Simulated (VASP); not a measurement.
Input of a VASP 6.6.1 run:

File INCAR:

```
SYSTEM = GaSb
  ALGO = Normal
  EDIFF = 1E-6
  ENCUT = 500
  GGA = CA
  GGA_COMPAT = .False.
  ISIF = 2
  ISMEAR = -1
  LASPH = .True.
  LCHARG = .False.
  LREAL = .False.
  LWAVE = .False.
  NBANDS = 16
  NELM = 120
  PREC = Accurate
  SIGMA = 0.1
```

KPOINTS

```
k-points
0
Gamma
  11 11 11
  0 0 0
```

POSCAR

```
GaSb
1.0
    0.0000000000      2.8081332741      2.8081332741
    2.8081332741      0.0000000000      2.8081332741
    2.8081332741      2.8081332741      0.0000000000
Ga Sb
1 1
Direct
    0.0000000000      0.0000000000      0.0000000000
    0.2500000000      0.2500000000      0.2500000000
```

Potentials or basis: VASP PAW LDA potentials, release 64 (Ga_d, Sb).

Command:

```sh
$ cat potpaw_LDA.64/Ga_d/POTCAR potpaw_LDA.64/Sb/POTCAR > POTCAR
$ mpirun -np 1 vasp_std > vasp.out
```

Problem. Estimate the pressure.

Solution. 21.4 GPa.

Problem. Estimate the band gap on the k mesh.

Solution. 0.35 eV (least direct gap 1.87 eV).

Caveat: the cell stands under pressure; semilocal functionals underestimate gaps, and a narrow one can read as zero; spin-orbit coupling is left out, which moves the levels of the heavy elements; an odd mesh through Γ misses points on the zone boundary, where band edges can lie.

Run time: the LDA single point behind this (2 atoms in its input) took 23 s on one MPI rank of Intel Xeon (Emerald Rapids). The host was shared with other jobs, which can slow a run.
